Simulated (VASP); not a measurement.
The system is NdAgO4.

```
Nd Ag O
1.0
     3.70339    0.00000    0.00000
     0.00000    3.70339    0.00000
     0.00000    0.00000    5.31519
Nd Ag O
1 1 4
Direct
  0.00000 0.00000 0.00000
  0.50000 0.50000 0.50000
  0.50000 0.00000 0.73387
  0.00000 0.50000 0.26613
  0.50000 0.00000 0.26613
  0.00000 0.50000 0.73387
```

The cell was generated, and may not be a known phase.

- Program: VASP 6.6.1
- Task: relaxation of cell and atoms
- Functional: PBE
- Potentials or basis: VASP PAW PBE potentials, release 64 (Nd_3, Ag, O), 4f in core
- Cutoff: 600 eV
- k mesh: 6 × 6 × 4
- Occupations: gaussian, width 0.1 eV
- Spin: no spin polarisation

At the start: pressure 17.0 GPa; volume 12.15 Å³/atom.

Problem. Where does the relaxation end?

Solution. Over 10 steps the energy falls by 70.3 meV/atom and the volume is 13.51 Å³/atom (+11.2 %); space group P4/mmm (No. 123, to 0.1 Å) before and after.

Step by step:
| step | energy change (eV) | largest force (eV/Å) | pressure (GPa) | volume (Å³) |
| --- | --- | --- | --- | --- |
| 1 | 0.0000 | 0.7540 | 17.00 | 72.90 |
| 2 | -0.2051 | 0.3776 | -8.57 | 87.36 |
| 3 | -0.4079 | 0.0190 | -0.18 | 80.80 |
| 4 | -0.4079 | 0.0310 | 0.09 | 80.64 |
| 5 | -0.4117 | 0.0128 | 0.15 | 80.61 |
| 6 | -0.4181 | 0.0385 | 0.37 | 80.52 |
| 7 | -0.4190 | 0.0617 | 0.50 | 80.47 |
| 8 | -0.4205 | 0.0470 | -0.61 | 81.30 |
| 9 | -0.4207 | 0.0505 | -0.33 | 81.09 |
| 10 | -0.4216 | 0.0207 | -0.09 | 81.07 |

Final structure:
```xyz
6
Lattice="3.9028 0.0000 0.0000 0.0000 3.9028 0.0000 0.0000 0.0000 5.3226" Properties=species:S:1:pos:R:3 pbc="T T T"
Nd    3.9028    0.0000    0.0000
Ag    1.9514    1.9514    2.6613
O     1.9514    0.0000    3.8891
O     3.9028    1.9514    1.4335
O     1.9514    0.0000    1.4335
O     0.0000    1.9514    3.8891
```

Caveat: the run has no spin polarisation.

The PBE cell relaxation behind this (6 atoms in its input) took 10 min (wall time) on one MPI rank of Intel Xeon Platinum 8259CL (Skylake/Cascade Lake). Command: `mpirun -np 1 vasp_std > vasp.out`. The host was shared with other jobs.
